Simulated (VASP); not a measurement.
Input of a VASP 6.6.1 run:

Contents of INCAR:

```
SYSTEM = PtSeS3
PREC = Accurate
ENCUT = 500
EDIFF = 1E-6
ISMEAR = 0
SIGMA = 0.1
LREAL = .False.
LASPH = .True.
NELM = 200
ALGO = Normal
ISIF = 2
LWAVE = .False.
LCHARG = .False.
ISPIN = 2
MAGMOM = 1 1 0 0 0 0 0 0 0 0
LORBIT = 11
LMAXMIX = 4
GGA = PE
NBANDS = 49
GGA_COMPAT = .False.
```

Contents of KPOINTS:

```
Automatic mesh
0
Gamma
  4 4 4
  0 0 0
```

POSCAR

```
PtSeS3
1.0
    0.0000000000      4.7166180100      4.7166180100
    4.7166180100      0.0000000000      4.7166180100
    4.7166180100      4.7166180100      0.0000000000
Pt Se S
2 2 6
Direct
    0.5000000000      0.5000000000      0.5000000000
    0.0000000000      0.0000000000      0.0000000000
    0.7500000000      0.7500000000      0.7500000000
    0.2500000000      0.2500000000      0.2500000000
    0.7437000300      0.7437000300      0.2562999700
    0.2562999700      0.2562999700      0.7437000300
    0.2562999700      0.7437000300      0.7437000300
    0.7437000300      0.2562999700      0.2562999700
    0.7437000300      0.2562999700      0.7437000300
    0.2562999700      0.7437000300      0.2562999700
```

Potentials or basis: VASP PAW PBE potentials, release 64 (Pt, Se, S).

Command:

```bash
$ cat potpaw_PBE.64/Pt/POTCAR potpaw_PBE.64/Se/POTCAR potpaw_PBE.64/S/POTCAR > POTCAR
$ mpirun -np 1 vasp_std > vasp.out
```

What does it give for the net moment?

0.19 μB per cell.

What does it give for the site moments?

Pt +0.01; Se -0.01; S +0.02 μB.

What does it give for the pressure?

-0.8 GPa.

What does it give for the largest force?

1.194 eV/Å.

Forces in eV/Å, atoms in the order of the input:
```
Pt   0.000  0.000  0.000
Pt   0.000  0.000  0.000
Se   0.000  0.000  0.000
Se   0.000  0.000  0.000
S    0.000  0.000  1.194
S    0.000  0.000 -1.194
S    1.194  0.000  0.000
S   -1.194  0.000  0.000
S    0.000  1.194  0.000
S    0.000 -1.194  0.000
```

Caveat: forces of over 1 eV/Å act on the atoms, so gaps and moduli don't describe the material at rest.

Run time: the PBE single point behind this (10 atoms in its input) took 5.8 min of wall time on one MPI rank of virtual AMD Turin. The host was shared with other jobs, which can slow a run.
